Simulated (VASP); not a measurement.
# Ga13B3As16 (P1) in VASP: a series of runs

Ga13B3As16 is run at these levels: PBEsol, r2SCAN; tasks: single point.

Everything below comes from runs of VASP 6.6.1. Logs are shortened: lines on timing, memory, paths and dates and some standing lists are left out, and cuts for length are marked.

## 1. The cell of the first run

The typed cell holds 64 atoms: a = 10.980 Å, b = 10.980 Å, c = 10.980 Å, α = 90.00°, β = 90.00°, γ = 90.00°.

## 2. Single point, PBEsol

Contents of INCAR:

```
ALGO = Normal
EDIFF = 1E-7
ENCUT = 520
GGA = PS
ISIF = 2
ISMEAR = -1
ISYM = 0
LASPH = True
LCHARG = False
LREAL = Auto
LUSENCCL = False
LWAVE = False
NBANDS = 296
NELM = 80
PREC = Accurate
SIGMA = 0.05
```

Contents of KPOINTS:

```
Automatic mesh
0
Gamma
  1 1 1
  0.25 0.25 0.25
```

Contents of POSCAR:

```
Ga13B3As16
1.0
   10.9801568667      0.0000000000      0.0000000000
    0.0000000000     10.9801568667      0.0000000000
    0.0000000000      0.0000000000     10.9801568667
Ga B As
26 6 32
Direct
    0.0034560000      0.0013050000      0.9985010000
    0.9859230000      0.9995880000      0.4996800000
    0.9940220000      0.5015950000      0.0062150000
    0.9853110000      0.4985560000      0.4967900000
    0.5001970000      0.9929270000      0.0060630000
    0.5046690000      0.5051960000      0.0100450000
    0.2472840000      0.2493630000      0.9987720000
    0.2634240000      0.2498740000      0.5010130000
    0.2562850000      0.7505270000      0.0061610000
    0.2634560000      0.7519500000      0.4982770000
    0.7512350000      0.2574570000      0.0057340000
    0.7460200000      0.7463350000      0.0108940000
    0.2586400000      0.9936030000      0.2558990000
    0.2558070000      0.0021120000      0.7445790000
    0.2590250000      0.5046770000      0.2561950000
    0.2555250000      0.5011110000      0.7448800000
    0.7432880000      0.9965600000      0.2602740000
    0.7451150000      0.9989320000      0.7353320000
    0.7459780000      0.4989120000      0.7362800000
    0.9905040000      0.2584690000      0.2566390000
    0.9938410000      0.2493650000      0.7437460000
    0.9899490000      0.7457130000      0.2557000000
    0.9936010000      0.7496720000      0.7441490000
    0.5069420000      0.2525100000      0.2598940000
    0.5052350000      0.2513210000      0.7362160000
    0.5051700000      0.7504390000      0.7369740000
    0.5088410000      0.9935360000      0.4928410000
    0.5147340000      0.5052210000      0.4902680000
    0.7375150000      0.2539220000      0.4915300000
    0.7317670000      0.7417500000      0.4890020000
    0.7383220000      0.5060900000      0.2669250000
    0.5098990000      0.7409850000      0.2666250000
    0.1243990000      0.1256770000      0.1326610000
    0.1244790000      0.1248050000      0.6215250000
    0.1250810000      0.6256190000      0.1307170000
    0.1243770000      0.6247180000      0.6194010000
    0.6255880000      0.1252350000      0.1274300000
    0.6232770000      0.1240200000      0.5922640000
    0.6257250000      0.6257120000      0.1595360000
    0.6239980000      0.6237850000      0.5977460000
    0.3756210000      0.3718630000      0.1281740000
    0.3970520000      0.3964230000      0.6058490000
    0.3960100000      0.8531940000      0.1479950000
    0.3948190000      0.8936870000      0.6111370000
    0.8544090000      0.3980150000      0.1475830000
    0.8542040000      0.3552210000      0.6079000000
    0.8749320000      0.8791180000      0.1281580000
    0.8510350000      0.8521260000      0.6030940000
    0.3954760000      0.1089610000      0.3876120000
    0.3791690000      0.1259270000      0.8735780000
    0.4047460000      0.6232600000      0.3782260000
    0.3806330000      0.6277390000      0.8731240000
    0.8544280000      0.1415470000      0.3871210000
    0.8712550000      0.1241140000      0.8731680000
    0.8436580000      0.6265230000      0.3759960000
    0.8687370000      0.6227300000      0.8729550000
    0.1287260000      0.3773880000      0.3784210000
    0.1203290000      0.3762250000      0.8713980000
    0.1211190000      0.8728590000      0.3772080000
    0.1291500000      0.8736100000      0.8710420000
    0.6341390000      0.3886450000      0.3859440000
    0.6244660000      0.3783230000      0.8734550000
    0.6146920000      0.8609110000      0.3847480000
    0.6259390000      0.8722500000      0.8731490000
```

Potentials or basis: VASP PAW PBE potentials, release 64 (Ga_d, B, As).

On the command line:

```console
> cat potpaw_PBE.64/Ga_d/POTCAR potpaw_PBE.64/B/POTCAR potpaw_PBE.64/As/POTCAR > POTCAR
> mpirun -np 1 vasp_std > vasp.out
```

OUTCAR:

```text
EDIFF = 1E-7
   ENCUT = 520
   GGA = PS
   ISIF = 2
   ISMEAR = -1
   ISYM = 0
   LASPH = True
   LREAL = Auto
   NELM = 80
   PREC = Accurate

 ion  position               nearest neighbor table
   1  0.003  0.001  0.999-  33 2.41  47 2.41  54 2.41  60 2.41
   2  0.986  1.000  0.500-  59 2.44  34 2.45  53 2.46  48 2.47
   3  0.994  0.502  0.006-  35 2.41  56 2.41  58 2.45  45 2.46
   4  0.985  0.499  0.497-  57 2.44  46 2.46  36 2.46  55 2.48
   5  0.500  0.993  0.006-  37 2.40  64 2.41  50 2.45  43 2.47
   6  0.505  0.505  0.010-  41 2.42  62 2.43  52 2.43  39 2.49
[... 56 lines left out ...]
  63  0.615  0.861  0.385-  30 2.16  32 2.18  27 2.21  17 2.47
  64  0.626  0.872  0.873-  26 2.40   5 2.41  18 2.44  12 2.44

IMPORTANT INFORMATION: All symmetrisations will be switched off!
NOSYMM: (Re-)initialisation of all symmetry stuff for point group C_1.

----------------------------------------------------------------------------------------

                                     Primitive cell

  volume of cell :    1323.8099

  direct lattice vectors                    reciprocal lattice vectors
    10.980156867  0.000000000  0.000000000     0.091073380  0.000000000  0.000000000
     0.000000000 10.980156867  0.000000000     0.000000000  0.091073380  0.000000000
     0.000000000  0.000000000 10.980156867     0.000000000  0.000000000  0.091073380

  length of vectors
    10.980156867 10.980156867 10.980156867     0.091073380  0.091073380  0.091073380

  position of ions in fractional coordinates (direct lattice)
     0.003456000  0.001305000  0.998501000
     0.985923000  0.999588000  0.499680000
     0.994022000  0.501595000  0.006215000
     0.985311000  0.498556000  0.496790000
     0.500197000  0.992927000  0.006063000
     0.504669000  0.505196000  0.010045000
[... 56 lines left out ...]
     0.614692000  0.860911000  0.384748000
     0.625939000  0.872250000  0.873149000

  ion indices of the primitive-cell ions
   primitive index   ion index
                 1           1
                 2           2
                 3           3
                 4           4
                 5           5
                 6           6
[... 56 lines left out ...]
                63          63
                64          64

----------------------------------------------------------------------------------------

 KPOINTS: Automatic mesh

Automatic generation of k-mesh.
 Grid dimensions read from file:
 generate k-points for:    1    1    1
[... 46 lines left out ...]
   NSW    =      0    number of steps for IOM
   IBRION =     -1    ionic relax: 0-MD 1-quasi-New 2-CG
   NFREE  =      0    steps in history (QN), initial steepest desc. (CG)
   ISIF   =      2    stress and relaxation
   ISYM   =      0    0-nonsym 1-usesym 2-fastsym
   POTIM  = 0.5000    time-step for ionic-motion
   TEBEG  =    0.0;   TEEND  =   0.0 temperature during run
   PSTRESS=    0.0 pullay stress
   NELECT =     516.0000    total number of electrons
   NUPDOWN=      -1.0000    fix difference up-down
   EMIN   =  10.00;   EMAX   =-10.00  energy-range for DOS
   EFERMI =   0.00;   METHOD = LEGACY
   ISMEAR =    -1;   SIGMA  =   0.05  broadening in eV -4-tet -1-fermi 0-gaus
   EFERMI_NEDOS =   21; number of points for ismear=-14 and -15
   IALGO  =     38    algorithm
   IMIX   =      4    mixing-type and parameters
     AMIX     =   0.40;   BMIX     =  1.00
     AMIX_MAG =   1.60;   BMIX_MAG =  1.00
  volume/ion in A,a.u.               =      20.68       139.59
  Fermi-wavevector in a.u.,A,eV,Ry     =   1.195867  2.259861 19.457660  1.430098
  Thomas-Fermi vector in A             =   2.331822
   LORBIT       =      0    0 simple, 1 ext, 2 COOP (PROOUT), +10 PAW based schemes
   GGA     = PS    functional components
   LHFCALC =     F    Hartree Fock is set to
   AEXX    =    0.0000 exact exchange contribution
   IVDW    =     0    specifies the selected vdW correction
   LEPSILON=     F    determine dielectric tensor
   LRPA    =     F    only Hartree local field effects (RPA)
 non-spin polarized calculation
  energy-cutoff  :      520.00
  volume of cell :     1323.81
 maximum number of plane-waves:     35643
 NGX is ok and might be reduce to    84

 number of electron     515.9999915 magnetization

 Free energy of the ion-electron system (eV)
  ---------------------------------------------------
  ext. energy  EPLUGINS =         0.00000000
  ---------------------------------------------------
  free energy    TOTEN  =      -304.61536841 eV

  energy without entropy =     -304.61533674  energy(sigma->0) =     -304.61535258

 E-fermi :   4.6483     XC(G=0):  -9.9715

 val. band max:        4.0637879096   @ k =  -0.2500   0.2500   0.2500
 cond. band min:       5.2031826531   @ k =   0.2500  -0.2500   0.2500
 fundamental gap:      1.1393947435
 Fermi energy:         4.6483209538

 k-point     1 :       0.2500    0.2500    0.2500
  band No.  band energies     occupation
      1     -10.7452      2.00000
      2     -10.7369      2.00000
      3     -10.7338      2.00000
      4     -10.7280      2.00000
      5     -10.7240      2.00000
      6     -10.7204      2.00000
[... 1081 lines left out ...]
    269       6.2847      0.00000
    270       6.3794      0.00000
 [bands above 270 left out]

------------------------ aborting loop because EDIFF is reached ----------------------------------------

  FORCE on cell =-STRESS in cart. coord.  units (eV):
  Direction    XX          YY          ZZ          XY          YZ          ZX
  --------------------------------------------------------------------------------------
  -------------------------------------------------------------------------------------
  Total        2.4804055     -0.4085137      3.4474837      0.5300426      0.1174750      0.2049308
  in kB        3.0019789     -0.4944149      4.1724119      0.6414987      0.1421773      0.2480231
  external PRESSURE =       2.2266586 kB  Pullay stress =       0.0000000 kB

 VOLUME and BASIS-vectors are now :
 -----------------------------------------------------------------------------
  energy-cutoff  :      520.00
  volume of cell :     1323.81
      direct lattice vectors                 reciprocal lattice vectors
    10.980156867  0.000000000  0.000000000     0.091073380  0.000000000  0.000000000
     0.000000000 10.980156867  0.000000000     0.000000000  0.091073380  0.000000000
     0.000000000  0.000000000 10.980156867     0.000000000  0.000000000  0.091073380

 POSITION                                       TOTAL-FORCE (eV/Angst)
 -----------------------------------------------------------------------------------
      0.03795      0.01433     10.96370        -0.024494     -0.019902     -0.022242
     10.82559     10.97563      5.48656        -0.007550     -0.035933     -0.000908
     10.91452      5.50759      0.06824         0.012636     -0.018490     -0.029281
     10.81887      5.47422      5.45483        -0.009793     -0.006601     -0.003888
      5.49224     10.90249      0.06657        -0.011635      0.004452     -0.016111
      5.54134      5.54713      0.11030        -0.000587     -0.009839      0.065344
[... 56 lines left out ...]
      6.74941      9.45294      4.22459        -0.040896     -0.026810      0.000841
      6.87291      9.57744      9.58731         0.037956     -0.017544      0.029838
 -----------------------------------------------------------------------------------
    total drift:                               -0.021148     -0.020843     -0.009346

  FREE ENERGIE OF THE ION-ELECTRON SYSTEM (eV)
  ---------------------------------------------------
  free  energy   TOTEN  =      -304.6153684133 eV

  energy  without entropy=     -304.6153367413  energy(sigma->0) =     -304.61535258
```

It took 5 min on 1 × NVIDIA H100 80GB with 1 thread of AMD EPYC 7R13 (Zen 3), shared host; peak memory 2.4 GiB.

Results:

```yaml
Free_energy: -304.6154 eV
Pressure: 0.2 GPa
Largest_force: 0.204 eV/Å
Band_gap_on_the_k_mesh: 1.14 eV
```

Forces on the atoms (eV/Å):
```
Ga  -0.024 -0.020 -0.022
Ga  -0.008 -0.036 -0.001
Ga   0.013 -0.018 -0.029
Ga  -0.010 -0.007 -0.004
Ga  -0.012  0.004 -0.016
Ga  -0.001 -0.010  0.065
Ga  -0.003  0.006 -0.006
Ga  -0.003  0.020 -0.044
Ga   0.006 -0.039  0.019
Ga  -0.020  0.038 -0.014
Ga  -0.033  0.003 -0.005
Ga  -0.003 -0.002 -0.052
Ga   0.018 -0.009  0.015
Ga  -0.033 -0.033 -0.004
Ga   0.055  0.000 -0.011
Ga  -0.038 -0.017  0.004
Ga  -0.030  0.037  0.005
Ga   0.000 -0.020 -0.021
Ga  -0.016 -0.023 -0.011
Ga   0.037 -0.039 -0.026
Ga  -0.033 -0.023 -0.029
Ga   0.002 -0.028 -0.003
Ga  -0.020 -0.004 -0.032
Ga   0.013  0.065  0.018
Ga   0.001 -0.031  0.025
Ga  -0.020 -0.033  0.020
B    0.115  0.099 -0.006
B    0.039  0.093  0.079
B    0.040 -0.018  0.107
B    0.079  0.050  0.058
B    0.073  0.092  0.029
B    0.035  0.158  0.093
As   0.024  0.031  0.016
As  -0.009 -0.012  0.010
As   0.016  0.004 -0.011
As  -0.002  0.017  0.006
As   0.014 -0.020  0.004
As   0.073  0.029 -0.011
As  -0.105 -0.130 -0.063
As   0.014  0.013 -0.012
As   0.005  0.025  0.014
As  -0.022 -0.020 -0.067
As  -0.014 -0.037 -0.011
As  -0.084 -0.058 -0.070
As  -0.051 -0.016  0.001
As   0.034  0.053  0.087
As   0.006  0.008 -0.019
As   0.046  0.061  0.047
As  -0.060 -0.053 -0.032
As   0.010  0.032  0.049
As  -0.033 -0.105 -0.096
As  -0.008  0.023  0.013
As  -0.054 -0.031 -0.033
As  -0.005  0.001 -0.020
As   0.016  0.018  0.032
As   0.019  0.032  0.008
As   0.010 -0.015 -0.005
As   0.017  0.047  0.015
As   0.020 -0.002  0.052
As  -0.005  0.030 -0.006
As  -0.115 -0.117 -0.122
As   0.021 -0.016 -0.009
As  -0.041 -0.027  0.001
As   0.038 -0.018  0.030
```

Stress tensor (GPa, compression positive):
```
 0.30  0.06  0.02
 0.06 -0.05  0.01
 0.02  0.01  0.42
```

Levels at points of the mesh, in eV from the valence-band top:
```tsv
k point	band 255	band 256	band 257	band 258	band 259	band 260	band 261	band 262
(0.25, 0.25, 0.25)	-0.49	-0.45	-0.02	-0.01	1.16	1.41	1.51	1.54
```

Caveat: the PAW data sets were made with another functional, which shifts forces and pressure a little; a shifted mesh leaves out Γ, where band edges can lie. A k mesh can miss the band edges.

## 3. Single point, r2SCAN

Changes to POSCAR since step 2:

```diff
@@ -2,5 +2,5 @@
 1.0
-   10.9801568667      0.0000000000      0.0000000000
-    0.0000000000     10.9801568667      0.0000000000
-    0.0000000000      0.0000000000     10.9801568667
+   10.9801570000      0.0000000000      0.0000000000
+    0.0000000000     10.9801570000      0.0000000000
+    0.0000000000      0.0000000000     10.9801570000
 Ga B As
```

Contents of INCAR.step1:

```
SYSTEM = Ga13B3As16
PREC = Accurate ; ENCUT = 520
ISMEAR = -1 ; SIGMA = 0.05
LREAL = Auto ; LASPH = .True.
NELM = 80 ; ISYM = 0
NBANDS = 296 ; GGA = PE
ALGO = Normal ; EDIFF = 1E-4
LWAVE = .True. ; LCHARG = .False.
LUSENCCL = .False.
```

Contents of INCAR.step2:

```
SYSTEM = Ga13B3As16
PREC = Accurate ; ENCUT = 520
EDIFF = 1E-6 ; ISMEAR = -1
SIGMA = 0.05 ; LREAL = Auto
LASPH = .True. ; NELM = 80
ALGO = Normal ; ISIF = 2
LWAVE = .False. ; LCHARG = .False.
METAGGA = R2SCAN ; LMIXTAU = .True.
ISYM = 0 ; NBANDS = 296
ISTART = 1 ; LUSENCCL = .False.
```

KPOINTS is that of step 2.

Potentials or basis: VASP PAW PBE potentials, release 64 (Ga_d, B, As).

On the command line:

```console
> cat potpaw_PBE.64/Ga_d/POTCAR potpaw_PBE.64/B/POTCAR potpaw_PBE.64/As/POTCAR > POTCAR
> cp INCAR.step1 INCAR
> mpirun -np 1 vasp_std > vasp.out
> cp INCAR.step2 INCAR
> mpirun -np 1 vasp_std > vasp.out
```

Run time: 11 min. Hardware: 1 × NVIDIA H100 80GB with 1 thread of AMD EPYC 7R13 (Zen 3), shared host; peak memory 2.6 GiB.

Results (log left out):

```yaml
Free_energy: -831.5792 eV
Pressure: 0.6 GPa
Largest_force: 0.325 eV/Å
Band_gap_on_the_k_mesh: 1.50 eV
```

Forces on the atoms (eV/Å):
```
Ga  -0.028 -0.031 -0.004
Ga   0.027 -0.037 -0.009
Ga   0.014 -0.020 -0.041
Ga   0.014 -0.010 -0.007
Ga   0.019  0.037 -0.026
Ga  -0.007 -0.026  0.068
Ga   0.011  0.017  0.012
Ga  -0.041  0.033 -0.070
Ga   0.000 -0.078  0.009
Ga  -0.053  0.039 -0.008
Ga  -0.081 -0.022 -0.008
Ga   0.006  0.012 -0.064
Ga   0.008 -0.013  0.034
Ga  -0.031 -0.040 -0.007
Ga   0.048 -0.016 -0.034
Ga  -0.036 -0.011 -0.013
Ga  -0.020  0.052 -0.014
Ga  -0.012 -0.031 -0.005
Ga  -0.033 -0.034  0.018
Ga   0.035 -0.040 -0.013
Ga  -0.029 -0.030 -0.019
Ga   0.002 -0.016 -0.021
Ga  -0.006 -0.027 -0.039
Ga   0.003  0.046  0.000
Ga   0.009 -0.026  0.054
Ga  -0.007 -0.018  0.057
B    0.075  0.119  0.000
B    0.062  0.125  0.088
B    0.091 -0.028  0.115
B    0.064  0.030  0.062
B    0.082  0.133  0.050
B    0.040  0.136  0.117
As   0.028  0.032 -0.018
As  -0.005 -0.011  0.033
As   0.015  0.003 -0.020
As  -0.001  0.021  0.028
As   0.012 -0.020  0.015
As   0.085  0.035  0.130
As  -0.119 -0.138 -0.185
As   0.019  0.020  0.088
As   0.012  0.048  0.023
As  -0.094 -0.111 -0.002
As  -0.098  0.042 -0.096
As  -0.144 -0.140 -0.021
As   0.026 -0.099 -0.077
As   0.096  0.144  0.164
As  -0.003 -0.015 -0.012
As   0.127  0.163  0.129
As  -0.126  0.004 -0.103
As  -0.018  0.027  0.041
As  -0.142 -0.099 -0.122
As  -0.022  0.022  0.015
As   0.000 -0.095 -0.104
As   0.021  0.012 -0.032
As   0.128  0.006  0.024
As   0.038  0.037  0.010
As  -0.004 -0.016 -0.023
As   0.028  0.038  0.022
As   0.033  0.002  0.044
As  -0.013  0.049  0.003
As  -0.189 -0.174 -0.198
As   0.033 -0.020 -0.011
As   0.025  0.021 -0.059
As   0.029 -0.015  0.032
```

Stress tensor (GPa, compression positive):
```
0.72 0.07 0.03
0.07 0.33 0.02
0.03 0.02 0.86
```

Levels at points of the mesh, in eV from the valence-band top:
| k point | band 256 | band 257 | band 258 | band 259 | band 260 | band 261 |
| --- | --- | --- | --- | --- | --- | --- |
| (0.25, 0.25, 0.25) | -0.47 | -0.03 | -0.01 | 1.53 | 1.76 | 1.87 |

Caveat: the PAW data sets were made with another functional, which shifts forces and pressure a little; a shifted mesh leaves out Γ, where band edges can lie. A k mesh can miss the band edges.
